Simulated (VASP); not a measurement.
Ag, 1 atom in the cell. It takes space group R-3m (No. 166, trigonal). The conventional cell has a = 2.846 Å, b = 2.846 Å, c = 7.290 Å, α = 90.00°, β = 90.00°, γ = 120.00°. Within 3.7 Å of Ag (site symmetry -3m) lie 12 Ag at 2.85 to 2.93 Å.  This cell differs from its parent crystal: equal xy, yz and zx shear strains of +3 %.

| Property | Result |
| --- | --- |
| Program | VASP 6.6.1 |
| Task | electric field gradients |
| Functional | LDA |
| Potentials or basis | VASP PAW LDA potentials, release 64 (Ag) |
| Cutoff | 520 eV |
| k mesh | 15 × 15 × 15 |
| Occupations | fermi-dirac, width 0.05 eV |
| Spin | no spin polarisation |
| Dipole correction | no |
| Further INCAR settings | ALGO = Normal; EDIFF = 1e-08; NBANDS = 12 |

Potentials or basis: VASP PAW LDA potentials, release 64 (Ag).

Run with:

```console
$ cat potpaw_LDA.64/Ag/POTCAR > POTCAR
$ mpirun -np 1 vasp_std > vasp.out
```

Hardware: 1 thread of Intel(R) Xeon(R) Platinum 8259CL CPU @ 2.50GHz (Skylake/Cascade Lake) (shared host).

Question: Estimate the wall time of this run.

Answer: Wall time 43 s on 1 thread of Intel(R) Xeon(R) Platinum 8259CL CPU @ 2.50GHz (Skylake/Cascade Lake), on a shared host, peak memory 0.18 GiB. Counts: scf iterations 12, k points 344.
